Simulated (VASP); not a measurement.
## MgZn3O4: single point with PBE

The system is MgZn3O4.

```
CELL_PARAMETERS angstrom
3.04609 -4.30994 0.00000
3.04609 4.30994 0.00000
0.00000 0.00000 3.05403
ATOMIC_POSITIONS crystal
Mg 0.00000 0.00000 0.50000
Zn 0.00000 0.50000 0.00000
Zn 0.50000 0.00000 0.00000
Zn 0.50000 0.50000 0.50000
O 0.75497 0.75497 0.00000
O 0.75200 0.24800 0.50000
O 0.24503 0.24503 0.00000
O 0.24800 0.75200 0.50000
```

```
Program                : VASP 6.6.1
Task                   : single point
Functional             : PBE
Potentials or basis    : VASP PAW PBE potentials, release 64 (Mg, Zn, O)
Cutoff                 : 520 eV
k mesh                 : 4 × 4 × 6
Occupations            : gaussian, width 0.1 eV
Spin                   : no spin polarisation
Dipole correction      : no
Further INCAR settings : ALGO = Normal; EDIFF = 1e-07; NBANDS = 41
```

- Pressure: 0.5 GPa
- Largest force: 0.058 eV/Å
- Band gap on the k mesh: 1.16 eV, direct

Forces in eV/Å, atoms in the order of the input:
```
Mg   0.000  0.000  0.000
Zn   0.000  0.000  0.000
Zn   0.000  0.000  0.000
Zn   0.000  0.000  0.000
O    0.058  0.000  0.000
O    0.000 -0.037  0.000
O   -0.058  0.000  0.000
O    0.000  0.037  0.000
```

Levels at points of the mesh, in eV from the valence-band top:
```
           k point  band 27  band 28  band 29  band 30  band 31  band 32  band 33  band 34  band 35  band 36
(0.00, 0.00, 0.00)    -1.20    -0.74    -0.72    -0.07     0.00     1.16     4.91     5.50     5.72     8.87
(0.50, 0.00, 0.00)    -1.19    -0.86    -0.84    -0.56    -0.55     3.98     4.17     6.27     7.33     9.34
(0.50, 0.50, 0.00)    -1.82    -1.60    -1.58    -0.88    -0.13     4.75     4.93     6.75     7.15     9.64
(0.00, 0.00, 0.50)    -2.25    -2.10    -2.06    -0.77    -0.12     6.28     6.68     6.71     8.00     9.40
(0.50, 0.00, 0.50)    -1.77    -1.66    -1.28    -1.20    -1.13     6.09     6.22     6.32     7.83     8.64
(0.50, 0.50, 0.50)    -2.50    -0.73    -0.61    -0.07     0.00     4.05     5.51     5.53     5.69     8.85
```

Wall time 110 s on 1 thread of Intel(R) Xeon(R) Platinum 8259CL CPU @ 2.50GHz (Skylake/Cascade Lake) (shared host), peak memory 0.22 GiB.

As with any semilocal functional, this PBE gap is likely too small.
